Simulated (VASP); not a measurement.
InAs, 2 atoms in the cell. The structure is orthorhombic, space group Imm2 (No. 44). Conventional cell: a = 4.262 Å, b = 4.337 Å, c = 6.027 Å, α = 90.00°, β = 90.00°, γ = 90.00°. Within 3.5 Å of In (site symmetry mm2) lie 4 As at 2.62 to 2.63 Å. As (site symmetry mm2) has 4 In at 2.62 to 2.63 Å within 3.5 Å.  This cell differs from its parent crystal: strained cell.

```yaml
Program: VASP 6.6.1
Task: single point
Functional: PBEsol
Potentials_or_basis: VASP PAW PBE potentials, release 64 (In_d, As)
Cutoff: 500 eV
k_mesh: 10 × 10 × 10
Occupations: gaussian, width 0.1 eV
Spin: no spin polarisation
Dipole_correction: no
Further_INCAR_settings: ALGO = Normal; EDIFF = 1e-06; NBANDS = 16
```

Potentials or basis: VASP PAW PBE potentials, release 64 (In_d, As).

Run with:

```bash
$ cat potpaw_PBE.64/In_d/POTCAR potpaw_PBE.64/As/POTCAR > POTCAR
$ mpirun -np 1 vasp_std > vasp.out
```

Hardware: 1 thread of Intel Xeon 8259CL (shared host).

Question: Estimate the wall time of this run.

Answer: Run time: 2.3 min on 1 thread of Intel Xeon 8259CL (shared host), peak memory 0.29 GiB. Counts: scf iterations 12, k points 171.
